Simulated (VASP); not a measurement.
Runs of VASP 6.6.1 on W. The structure is that of space group Pm-3m (No. 221), or close to it. The cells are those of the table. This isn't the form of W at room conditions, which is bcc.

```csv
spin,cell,gap on the mesh (eV),pressure (GPa)
off,"a = 2.595 Å, 1 atom",none,1.6
off,"a = 2.524 Å, 1 atom",none,(a)
collinear,"a = 2.449 Å, 1 atom",none,62.3
off,"a = 2.282 Å, 1 atom",none,209.6
```

Alike in all rows: task single point; level LDA; potentials or basis VASP PAW LDA potentials, release 64 (W_sv); k mesh 15 × 15 × 15; cutoff (eV) 500; smearing fermi-dirac 0.08 eV.

Task: Fill in the values left out.

Result: (a) 25.8.

Caveats: spin-orbit coupling is left out, which moves the levels of the heavy elements; the cell stands under pressure (at least some runs).

A k mesh can miss the band edges, and the runs leave out spin-orbit coupling on W.

A gap of «none» marks levels without a gap at the run's occupations.

Cost: 4 timed runs behind this (LDA single point) needed 6.2 to 18 s of wall time each, on one MPI rank of Intel Xeon 8481C. Launch command: `mpirun -np 1 vasp_std > vasp.out`. The hosts were shared with other jobs.
